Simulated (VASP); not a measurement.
# La (Im-3m) in VASP: single point with PBE

Aim: the single point of La with PBE.

Everything below comes from runs of VASP 6.6.1. Logs are shortened: lines on timing, memory, paths and dates and some standing lists are left out, and cuts for length are marked.

**1. The cell of the first run**

Symmetry: Im-3m, No. 229, cubic system. Conventional cell: a = 4.221 Å, b = 4.221 Å, c = 4.221 Å, α = 90.00°, β = 90.00°, γ = 90.00°. Within 4.8 Å of La (site symmetry m-3m) lie 14 La at 3.66 to 4.22 Å.

This isn't the form of La at room conditions, which is double hcp.

**2. Single point, PBE, non-collinear spin, zero start, spin-orbit coupling**

Input file POSCAR:

```
La
1.0
   -2.1105441410      2.1105441410      2.1105441410
    2.1105441410     -2.1105441410      2.1105441410
    2.1105441410      2.1105441410     -2.1105441410
La
1
Direct
    0.0000000000      0.0000000000      0.0000000000
```

Input file INCAR.step1:

```
PREC = Accurate
ENCUT = 400
EDIFF = 1E-6
ISMEAR = 0
SIGMA = 0.05
LREAL = False
LASPH = True
NELM = 200
ALGO = Normal
ISIF = 2
LWAVE = False
LCHARG = True
MAGMOM = 0 0 0
LSORBIT = True
GGA_COMPAT = False
LORBMOM = True
LMAXMIX = 6
GGA = PE
NBANDS = 22
NEDOS = 2001
LORBIT = 11
```

Input file KPOINTS.step1:

```
Automatic mesh
0
Gamma
  14 14 14
```

Input file INCAR.step2:

```
PREC = Accurate
ENCUT = 400
EDIFF = 1E-6
ISMEAR = -5
SIGMA = 0.05
LREAL = False
LASPH = True
NELM = 200
ALGO = Normal
ISIF = 2
LWAVE = False
LCHARG = False
MAGMOM = 0 0 0
LORBIT = 11
LSORBIT = True
GGA_COMPAT = False
LORBMOM = True
LMAXMIX = 6
GGA = PE
NEDOS = 2001
ICHARG = 11
```

Input file KPOINTS.step2:

```
Automatic mesh
0
Gamma
  21 21 21
```

Potentials or basis: VASP PAW PBE potentials, release 64 (La).

Launch:

```bash
cat potpaw_PBE.64/La/POTCAR > POTCAR
cp INCAR.step1 INCAR
cp KPOINTS.step1 KPOINTS
mpirun -np 1 vasp_ncl > vasp.out
cp INCAR.step2 INCAR
cp KPOINTS.step2 KPOINTS
mpirun -np 1 vasp_ncl > vasp.out
```

OUTCAR:

```text
PREC = Accurate
   ENCUT = 400
   EDIFF = 1E-6
   ISMEAR = -5
   LREAL = False
   LASPH = True
   NELM = 200
   ISIF = 2
   LORBIT = 11
   LSORBIT = True
   GGA = PE
   ICHARG = 11

 ion  position               nearest neighbor table
   1  0.000  0.000  0.000-

  LATTYP: Found a body centered cubic cell.
 ALAT       =     4.2210882820

  Lattice vectors:

 A1 = (  -2.1105441410,   2.1105441410,   2.1105441410)
 A2 = (   2.1105441410,  -2.1105441410,   2.1105441410)
 A3 = (   2.1105441410,   2.1105441410,  -2.1105441410)

Analysis of symmetry for initial positions (statically):
=====================================================================
 Subroutine PRICEL returns:
 Original cell was already a primitive cell.

 Routine SETGRP: Setting up the symmetry group for a
 body centered cubic supercell.

 Subroutine GETGRP returns: Found 48 space group operations
 (whereof 48 operations were pure point group operations)
 out of a pool of 48 trial point group operations.

The static configuration has the point symmetry O_h .

Analysis of symmetry for dynamics (positions and initial velocities):
=====================================================================
 Subroutine PRICEL returns:
 Original cell was already a primitive cell.

 Routine SETGRP: Setting up the symmetry group for a
 body centered cubic supercell.

 Subroutine GETGRP returns: Found 48 space group operations
 (whereof 48 operations were pure point group operations)
 out of a pool of 48 trial point group operations.

The dynamic configuration has the point symmetry O_h .

Analysis of structural, dynamic, and magnetic symmetry:
=====================================================================
 Subroutine PRICEL returns:
 Original cell was already a primitive cell.

 Routine SETGRP: Setting up the symmetry group for a
 body centered cubic supercell.

 Subroutine GETGRP returns: Found 48 space group operations
 (whereof 48 operations were pure point group operations)
 out of a pool of 48 trial point group operations.

The overall configuration has the point symmetry O_h .

 Subroutine INISYM returns: Found 48 space group operations
 (whereof 48 operations are pure point group operations),
 and found     1 'primitive' translations

----------------------------------------------------------------------------------------

                                     Primitive cell

  volume of cell :      37.6048

  direct lattice vectors                    reciprocal lattice vectors
    -2.110544141  2.110544141  2.110544141     0.000000000  0.236905730  0.236905730
     2.110544141 -2.110544141  2.110544141     0.236905730  0.000000000  0.236905730
     2.110544141  2.110544141 -2.110544141     0.236905730  0.236905730  0.000000000

  length of vectors
     3.655569684  3.655569684  3.655569684     0.335035296  0.335035296  0.335035296

  position of ions in fractional coordinates (direct lattice)
     0.000000000  0.000000000  0.000000000

  ion indices of the primitive-cell ions
   primitive index   ion index
                 1           1

----------------------------------------------------------------------------------------

 KPOINTS: Automatic mesh

Automatic generation of k-mesh.
 Grid dimensions read from file:
 generate k-points for:   21   21   21

 Generating k-lattice:

  Cartesian coordinates                     Fractional coordinates (reciprocal lattice)
     0.000000000  0.011281225  0.011281225     0.047619048  0.000000000  0.000000000
     0.011281225  0.000000000  0.011281225     0.000000000  0.047619048  0.000000000
     0.011281225  0.011281225  0.000000000     0.000000000  0.000000000  0.047619048

  Length of vectors
     0.015954062  0.015954062  0.015954062

  Shift w.r.t. Gamma in fractional coordinates (k-lattice)
     0.000000000  0.000000000  0.000000000

 TETIRR: Found  10986 inequivalent tetrahedra from    55566

 Subroutine IBZKPT returns following result:
 ===========================================

 Found    286 irreducible k-points:

 Following reciprocal coordinates:
            Coordinates               Weight
  0.000000  0.000000  0.000000      1.000000
  0.047619  0.000000  0.000000     12.000000
  0.095238  0.000000  0.000000     12.000000
  0.142857  0.000000  0.000000     12.000000
  0.190476  0.000000  0.000000     12.000000
  0.238095  0.000000  0.000000     12.000000
[... 16 lines left out ...]
  0.142857  0.095238  0.000000     48.000000
  0.190476  0.095238  0.000000     48.000000
 [... further k-points ...]
   k-points           NKPTS =    286   k-points in BZ     NKDIM =    286   number of bands    NBANDS=     18
   number of dos      NEDOS =   2001   number of ions     NIONS =      1
   total plane-waves  NPLWV =  13824
   dimension x,y,z NGX =    24 NGY =   24 NGZ =   24
   dimension x,y,z NGXF=    48 NGYF=   48 NGZF=   48
   ions per type =               1
   NGX,Y,Z   is equivalent  to a cutoff of  10.91, 10.91, 10.91 a.u.
   NGXF,Y,Z  is equivalent  to a cutoff of  21.83, 21.83, 21.83 a.u.
 SYSTEM =  unknown system
   PREC   = accura    normal or accurate (medium, high low for compatibility)
   ISTART =      0    job   : 0-new  1-cont  2-samecut
   ICHARG =     11    charge: 1-file 2-atom 10-const
   ISPIN  =      1    spin polarized calculation?
   LNONCOLLINEAR =      T non collinear calculations
   LSORBIT =      T    spin-orbit coupling
   LASPH  =      T    aspherical Exc in radial PAW
   ENCUT  =  400.0 eV  29.40 Ry    5.42 a.u.   5.96  5.96  5.96*2*pi/ulx,y,z
   NELM   =    200;   NELMIN=  2; NELMDL=  0     # of ELM steps
   EDIFF  = 0.1E-05   stopping-criterion for ELM
   LREAL  =      F    real-space projection
   EDIFFG = 0.1E-04   stopping-criterion for IOM
   NSW    =      0    number of steps for IOM
   IBRION =     -1    ionic relax: 0-MD 1-quasi-New 2-CG
   NFREE  =      0    steps in history (QN), initial steepest desc. (CG)
   ISIF   =      2    stress and relaxation
   ISYM   =      2    0-nonsym 1-usesym 2-fastsym
   POTIM  = 0.5000    time-step for ionic-motion
   TEBEG  =    0.0;   TEEND  =   0.0 temperature during run
   PSTRESS=    0.0 pullay stress
   NELECT =      11.0000    total number of electrons
   NUPDOWN=      -1.0000    fix difference up-down
   EMIN   =  10.00;   EMAX   =-10.00  energy-range for DOS
   EFERMI =   0.00;   METHOD = LEGACY
   ISMEAR =    -5;   SIGMA  =   0.05  broadening in eV -4-tet -1-fermi 0-gaus
   EFERMI_NEDOS =   21; number of points for ismear=-14 and -15
   IALGO  =     38    algorithm
   IMIX   =      4    mixing-type and parameters
     AMIX     =   0.40;   BMIX     =  1.00
     AMIX_MAG =   1.60;   BMIX_MAG =  1.00
  volume/ion in A,a.u.               =      37.60       253.77
  Fermi-wavevector in a.u.,A,eV,Ry     =   1.086737  2.053636 16.068456  1.180998
  Thomas-Fermi vector in A             =   2.222881
   LORBIT       =     11    0 simple, 1 ext, 2 COOP (PROOUT), +10 PAW based schemes
   GGA     = PE    functional components
   LHFCALC =     F    Hartree Fock is set to
   AEXX    =    0.0000 exact exchange contribution
   IVDW    =     0    specifies the selected vdW correction
   LEPSILON=     F    determine dielectric tensor
   LRPA    =     F    only Hartree local field effects (RPA)
 Fermi weights with tetrahedron method with Bloechl corrections
  energy-cutoff  :      400.00
  volume of cell :       37.60
 maximum number of plane-waves:      1424

 number of electron      10.9999999 magnetization       0.0000000      0.0000000     -0.0000000

 Free energy of the ion-electron system (eV)
  ---------------------------------------------------
  ext. energy  EPLUGINS =         0.00000000
  ---------------------------------------------------
  free energy    TOTEN  =        -5.05111981 eV

  energy without entropy =       -5.05111981  energy(sigma->0) =       -5.05111981

 E-fermi :   7.7358     XC(G=0):  -9.5127

 val. band max:        7.7861848708   @ k =  -0.4286  -0.4286   0.1429
 cond. band min:       7.6960523399   @ k =  -0.3810  -0.3810   0.1429
 fundamental gap:     -0.0901325310
 Fermi energy:         7.7358479091

 k-point     1 :       0.0000    0.0000    0.0000
  band No.  band energies     occupation
      1     -25.1639      1.00000
      2     -25.1639      1.00000
      3      -9.8740      1.00000
      4      -9.8740      1.00000
      5      -7.3909      1.00000
      6      -7.3909      1.00000
[... 10 lines left out ...]
     17       9.2392      0.00000
     18       9.2400      0.00000

 k-point     2 :       0.0476    0.0000    0.0000
  band No.  band energies     occupation
      1     -25.1596      1.00000
      2     -25.1596      1.00000
      3      -9.8855      1.00000
      4      -9.8855      1.00000
      5      -7.4183      1.00000
      6      -7.4183      1.00000
[... 10 lines left out ...]
     17       9.2423      0.00000
     18       9.3494      0.00000

 k-point     3 :       0.0952    0.0000    0.0000
  band No.  band energies     occupation
      1     -25.1471      1.00000
      2     -25.1471      1.00000
      3      -9.9196      1.00000
      4      -9.9196      1.00000
      5      -7.4963      1.00000
      6      -7.4963      1.00000
[... 412 lines left out ...]
 k-point    23 :       0.1429    0.0952    0.0000
  band No.  band energies     occupation
      1     -25.0919      1.00000
      2     -25.0919      1.00000
      3     -10.0746      1.00000
      4     -10.0746      1.00000
      5      -7.7972      1.00000
      6      -7.7972      1.00000
[... 10 lines left out ...]
     17       9.4520      0.00000
     18       9.4669      0.00000

 k-point    24 :       0.1905    0.0952    0.0000
  band No.  band energies     occupation
      1     -25.0644      1.00000
      2     -25.0644      1.00000
      3     -10.1544      1.00000
      4     -10.1544      1.00000
      5      -7.9312      1.00000
      6      -7.9312      1.00000
[... 10 lines left out ...]
     17       9.4848      0.00000
     18       9.5536      0.00000

 [... further k-points ...]

------------------------ aborting loop because EDIFF is reached ----------------------------------------

  FORCE on cell =-STRESS in cart. coord.  units (eV):
  Direction    XX          YY          ZZ          XY          YZ          ZX
  --------------------------------------------------------------------------------------
  -------------------------------------------------------------------------------------
  Total       -0.0250757     -0.0250757     -0.0250757     -0.0000000     -0.0000000      0.0000000
  in kB       -1.0683647     -1.0683647     -1.0683647     -0.0000000     -0.0000000      0.0000000
  external PRESSURE =      -1.0683647 kB  Pullay stress =       0.0000000 kB

 VOLUME and BASIS-vectors are now :
 -----------------------------------------------------------------------------
  energy-cutoff  :      400.00
  volume of cell :       37.60
      direct lattice vectors                 reciprocal lattice vectors
    -2.110544141  2.110544141  2.110544141     0.000000000  0.236905730  0.236905730
     2.110544141 -2.110544141  2.110544141     0.236905730  0.000000000  0.236905730
     2.110544141  2.110544141 -2.110544141     0.236905730  0.236905730  0.000000000

 POSITION                                       TOTAL-FORCE (eV/Angst)
 -----------------------------------------------------------------------------------
      0.00000      0.00000      0.00000         0.000000     -0.000000      0.000000
 -----------------------------------------------------------------------------------
    total drift:                                0.000000      0.000000      0.000000

  FREE ENERGIE OF THE ION-ELECTRON SYSTEM (eV)
  ---------------------------------------------------
  free  energy   TOTEN  =        -5.0511198137 eV

  energy  without entropy=       -5.0511198137  energy(sigma->0) =       -5.05111981

 orbital moment (x)

 # of ion     p       d       f       tot
 ------------------------------------------------
  1         0.000  -0.000  -0.000  -0.000
 ------------------------------------------------
            0.000  -0.000  -0.000  -0.000

 orbital moment (y)

 # of ion     p       d       f       tot
 ------------------------------------------------
  1         0.000   0.000  -0.000   0.000
 ------------------------------------------------
            0.000   0.000  -0.000   0.000

 orbital moment (z)

 # of ion     p       d       f       tot
 ------------------------------------------------
  1         0.000   0.000   0.000   0.000
 ------------------------------------------------
            0.000   0.000   0.000   0.000

 Spin-Orbit-Coupling matrix elements

 Ion:    1  E_soc:     -0.6015885
 l=   1
     0.0000000    -0.0990747    -0.0990747
    -0.0990747     0.0000000    -0.0990747
    -0.0990747    -0.0990747     0.0000000
 l=   2
     0.0000000     0.0000391     0.0000000     0.0000391    -0.0011214
     0.0000391     0.0000000    -0.0008410     0.0000391    -0.0002803
     0.0000000    -0.0008410     0.0000000    -0.0008410     0.0000000
     0.0000391     0.0000391    -0.0008410     0.0000000    -0.0002803
    -0.0011214    -0.0002803     0.0000000    -0.0002803     0.0000000
 l=   3
     0.0000000    -0.0000103     0.0000000     0.0000000     0.0000000     0.0000006    -0.0000805
    -0.0000103     0.0000000    -0.0000172     0.0000000    -0.0000172    -0.0000276    -0.0000103
     0.0000000    -0.0000172     0.0000000    -0.0000395     0.0000004    -0.0000413     0.0000000
     0.0000000     0.0000000    -0.0000395     0.0000000    -0.0000395     0.0000000     0.0000000
     0.0000000    -0.0000172     0.0000004    -0.0000395     0.0000000    -0.0000413     0.0000000
     0.0000006    -0.0000276    -0.0000413     0.0000000    -0.0000413     0.0000000     0.0000006
    -0.0000805    -0.0000103     0.0000000     0.0000000     0.0000000     0.0000006     0.0000000

 total charge

# of ion       s       p       d       f       tot
--------------------------------------------------
    1        2.064   5.559   0.886   0.075   8.585

 magnetization (x)

# of ion       s       p       d       f       tot
--------------------------------------------------
    1        0.000  -0.000   0.000   0.000   0.000

 magnetization (y)

# of ion       s       p       d       f       tot
--------------------------------------------------
    1        0.000   0.000   0.000   0.000   0.000

 magnetization (z)

# of ion       s       p       d       f       tot
--------------------------------------------------
    1       -0.000  -0.000   0.000   0.000  -0.000
```

Wall time 5.2 min (1 thread of Intel Xeon Platinum 8488C (Sapphire Rapids), shared host); peak memory 0.35 GiB.

What came out:

| Item | Value |
| --- | --- |
| Net moment | 0.00 μB per cell |
| Valence electrons inside the program's atomic spheres | La 8.59 |

Moments on the atoms (μB; x, y, z):
```
La  0.00 0.00 0.00
```
